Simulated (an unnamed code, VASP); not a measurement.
Mg2AlCdC6N6: VASP beside the unnamed code

```
CELL_PARAMETERS angstrom
0.00000 5.59150 5.59150
5.59150 0.00000 5.59150
5.59150 5.59150 0.00000
ATOMIC_POSITIONS crystal
Mg 0.25000 0.25000 0.25000
Mg 0.75000 0.75000 0.75000
Al 0.00000 0.00000 0.00000
Cd 0.50000 0.50000 0.50000
C 0.81336 0.18664 0.18664
C 0.18664 0.81336 0.18664
C 0.18664 0.18664 0.81336
C 0.18664 0.81336 0.81336
C 0.81336 0.18664 0.81336
C 0.81336 0.81336 0.18664
N 0.70906 0.29094 0.29094
N 0.29094 0.70906 0.29094
N 0.29094 0.29094 0.70906
N 0.29094 0.70906 0.70906
N 0.70906 0.29094 0.70906
N 0.70906 0.70906 0.29094
```

Alike in both runs: functional PBE; k mesh 4 × 4 × 4; occupations gaussian, width 0.1 eV; collinear spin.

The unnamed code relaxed the structure, and its values are those at the end. VASP's run is a single point on that final structure, the one shown.

|  | VASP | unnamed code |
| --- | --- | --- |
| version | VASP 6.6.1 | unnamed code |
| potentials or method | VASP PAW PBE potentials, release 64 (Mg, Al, Cd, C, N) | scalar-relativistic, plane waves, PAW |
| plane-wave cutoff (eV) | 520 | 420 |
| valence electrons in the cell | 73 | 97 |

VASP gave:

| Property | Result |
| --- | --- |
| gap on the k mesh at the Fermi level (eV) | none |
| pressure (GPa) | 0.8 |
| rms of the force components (eV/Å) | 0.204 |
| net moment per atom (μB) | 0.06 |
| size of the moment on the site where the two differ most (μB) | 0.11 |

Task: Estimate the unnamed code's values.

Result: gap on the k mesh at the Fermi level (eV): none; pressure (GPa): 0.4; rms of the force components (eV/Å): 0.010; net moment per atom (μB): 0.06; size of the moment on the site where the two differ most (μB): 0.36.

Site moments also hang on the region over which each program counts them. A gap of «none» marks a metal or a gap that the smearing closes. One of these differences is far larger than is usual between the two programs; its cause wasn't traced. VASP's potentials hold 73 valence electrons a cell and the unnamed code's 97, so a difference there can come from the potentials and not from the codes. The unnamed code's warnings: seeded moment not kept.

Noted on VASP's run: the standard files for N, O and F lose accuracy on very short bonds.

How long it took:

- unnamed code: 135 s of wall time on 1 thread of an Intel Xeon Platinum 8375C (Ice Lake), started by `dft run input.yaml --threads 1 --pin off --max-ram 2560MiB --backend cpu --events-out ev --progress --plain --runs-dir out`.

Each run was timed once on a shared host, so it is rough. The unnamed code's time covers its whole relaxation, of 7 steps. The unnamed code was a development build. These times show the scale of the cost.
